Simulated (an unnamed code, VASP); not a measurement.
# One calculation of Sn2Sb3Te, two programs

```
CELL_PARAMETERS angstrom
-2.16500 2.16500 9.18500
2.16500 -2.16500 9.18500
2.16500 2.16500 -9.18500
ATOMIC_POSITIONS crystal
Sn 0.33333 0.33333 0.00000
Sn 0.66667 0.66667 0.00000
Sb 0.16667 0.16667 0.00000
Sb 0.83333 0.83333 0.00000
Sb 0.00000 0.00000 0.00000
Te 0.50000 0.50000 0.00000
```

Alike in both runs: task relaxation of cell and atoms; functional PBE; k mesh 5 × 5 × 5; occupations gaussian, width 0.2 eV; no spin polarisation.

```csv
,VASP,unnamed code
version,VASP 6.6.1,unnamed code
potentials or method,"VASP PAW PBE potentials, release 64 (Sn_d, Sb, Te)","scalar-relativistic, plane waves, PAW"
plane-wave cutoff (eV),600,420
valence electrons in the cell,49,89
```

```tsv
	VASP	unnamed code	unnamed code less VASP
gap on the k mesh at the Fermi level, each at its own relaxed structure (eV)	none	none	-
relaxed volume (Å³/atom)	30.59	30.65	+0.066
relaxed length of the cell vector where the two differ most in proportion (Å)	9.929	9.937	+0.0089
```

A gap of «none» marks a metal or a gap that the smearing closes. VASP's potentials hold 49 valence electrons a cell and the unnamed code's 89, so a difference there can come from the potentials and not from the codes.

The k mesh is coarse, so the values compare programs but aren't converged. Neither program's run includes spin-orbit coupling.

Run times:

|  | VASP | unnamed code |
| --- | --- | --- |
| wall time | not given | 46 s |
| run on | 1 core | 1 thread |
| processor | Intel Xeon 8259CL | Intel Xeon Platinum 8259CL (Skylake/Cascade Lake) |
| launch command | `mpirun -np 1 vasp_std > vasp.out` | `dft run input.yaml --threads 1 --pin off --max-ram 2560MiB --backend cpu --events-out ev --progress --plain --runs-dir out` |

Each run was timed once on a shared host, so it is rough. The unnamed code's time covers its whole relaxation, of 4 steps. The unnamed code was a development build.
